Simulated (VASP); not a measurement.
Here is a VASP 6.6.1 calculation.

INCAR

```
SYSTEM = GaSb
PREC     = Accurate       ! precision mode
ENCUT    = 520            ! plane-wave cutoff, eV
EDIFF    = 1E-6           ! SCF threshold, eV
ISMEAR   = 0              ! smearing method
SIGMA    = 0.1            ! smearing width, eV
LREAL    = Auto         
LASPH    = .True.         ! aspherical terms in the spheres
NELM     = 60             ! most SCF steps
ALGO     = Normal         ! electronic algorithm
ISIF     = 2              ! what is computed and relaxed
LWAVE    = .False.        ! write WAVECAR
LCHARG   = .False.        ! write CHGCAR
LDIPOL   = .True.       
IDIPOL   = 3            
DIPOL    = 0.5 0.5 0.500
GGA      = PE             ! functional
IVDW     = 12             ! dispersion correction
IBRION   = 2              ! ionic algorithm
NSW      = 90             ! ionic steps
EDIFFG   = -0.03          ! ionic threshold
KPAR     = 2
```

KPOINTS

```
Automatic mesh
0
Gamma
  3 3 1
  0 0 0
```

POSCAR

```
GaSb
1.0
    8.6680824697      0.0000000000      0.0000000000
   -4.3340412349      7.5067796209      0.0000000000
    0.0000000000      0.0000000000     20.4234123123
Sb Ga
8 8
Selective dynamics
Direct
    0.5000000000      0.0000000000      0.3917073150  F F F
    0.5000000000      0.5000000000      0.3917073150  F F F
    0.0000000000      0.0000000000      0.3917073150  F F F
    0.0000000000      0.5000000000      0.3917073150  F F F
    0.6666666667      0.8333333333      0.5649756110  T T T
    0.6666666667      0.3333333333      0.5649756110  T T T
    0.1666666667      0.8333333333      0.5649756110  T T T
    0.1666666667      0.3333333333      0.5649756110  T T T
    0.1666666667      0.8333333333      0.4350243890  F F F
    0.1666666667      0.3333333333      0.4350243890  F F F
    0.6666666667      0.8333333333      0.4350243890  F F F
    0.6666666667      0.3333333333      0.4350243890  F F F
    0.3333333333      0.6666666667      0.6082926850  T T T
    0.3333333333      0.1666666667      0.6082926850  T T T
    0.8333333333      0.6666666667      0.6082926850  T T T
    0.8333333333      0.1666666667      0.6082926850  T T T
```

Potentials or basis: VASP PAW PBE potentials, release 64 (Sb, Ga_d).

Launch:

```console
$ cat potpaw_PBE.64/Sb/POTCAR potpaw_PBE.64/Ga_d/POTCAR > POTCAR
$ mpirun -np 4 vasp_std > vasp.out
```

Problem. Predict the dispersion energy per atom.

Solution. -0.221 eV.

Problem. Predict the energy gained by relaxing.

Solution. 12.8 meV/atom.

Problem. What does it give for the band gap on the k mesh?

Solution. 0.05 eV.

Final structure:
```
Sb Ga
1.0
     8.66808    0.00000    0.00000
    -4.33404    7.50678    0.00000
     0.00000    0.00000   20.42341
Sb Ga
8 8
Cartesian
  4.3340 0.0000 8.0000
  2.1670 3.7534 8.0000
  0.0000 0.0000 8.0000
  -2.1670 3.7534 8.0000
  2.1670 6.2557 11.6909
  4.3340 2.5023 11.6909
  -2.1670 6.2557 11.6909
  0.0000 2.5023 11.6909
  -2.1670 6.2557 8.8847
  0.0000 2.5023 8.8847
  2.1670 6.2557 8.8847
  4.3340 2.5023 8.8847
  0.0000 5.0045 12.4691
  2.1670 1.2511 12.4691
  4.3340 5.0045 12.4691
  6.5011 1.2511 12.4691
```

Caveat: semilocal functionals underestimate gaps, and a narrow one can read as zero; spin-orbit coupling is left out, which moves the levels of the heavy elements.

Timing: the PBE+D3(BJ) relaxation behind this (16 atoms in its input) took 32 min of wall time on 4 MPI ranks of Intel Xeon Platinum 8259CL (Skylake/Cascade Lake). The host was shared with other jobs.
